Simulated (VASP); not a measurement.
A run of VASP 6.6.1:

File POSCAR:

```
CdS
1.0
    4.1638921399     -0.0000000288      0.0000000000
   -2.0819460450      3.6060363862      0.0000000000
    0.0000000000      0.0000000000      6.7675066200
Cd S
2 2
Direct
    0.6666666667      0.3333333333      0.5001052293
    0.3333333333      0.6666666667      0.0001052293
    0.6666666667      0.3333333333      0.8768947707
    0.3333333333      0.6666666667      0.3768947707
```

Contents of INCAR.step1:

```
ALGO = Normal
EDIFF = 1E-5
ENCUT = 550
GGA = PE
GGA_COMPAT = F
ISMEAR = 0
LASPH = T
LCHARG = F
LREAL = F
LWAVE = T
NBANDS = 26
NELM = 120
PREC = Accurate
SIGMA = 0.01
```

File INCAR.step2:

```
ALGO = Normal
EDIFF = 1E-6
ENCUT = 550
GGA_COMPAT = F
ISIF = 2
ISMEAR = 0
ISTART = 1
LASPH = T
LCHARG = T
LELF = T
LMIXTAU = T
LREAL = F
LVHAR = T
LWAVE = F
METAGGA = R2SCAN
NBANDS = 26
NELM = 120
PREC = Accurate
SIGMA = 0.01
```

Contents of KPOINTS:

```
k-points
0
Gamma
  8 8 4
```

Potentials or basis: VASP PAW PBE potentials, release 64 (Cd, S).

The run is started by

```sh
$ cat potpaw_PBE.64/Cd/POTCAR potpaw_PBE.64/S/POTCAR > POTCAR
$ cp INCAR.step1 INCAR
$ mpirun -np 1 vasp_std > vasp.out
$ cp INCAR.step2 INCAR
$ mpirun -np 1 vasp_std > vasp.out
```

Hardware: 1 thread of Intel(R) Xeon(R) Processor (Emerald Rapids), with other jobs on the host.

How long does it take, and how much memory?

Run time: 110 s on 1 thread of Intel(R) Xeon(R) Processor (Emerald Rapids) (shared host), peak memory 0.28 GiB. Counts: k points 30.
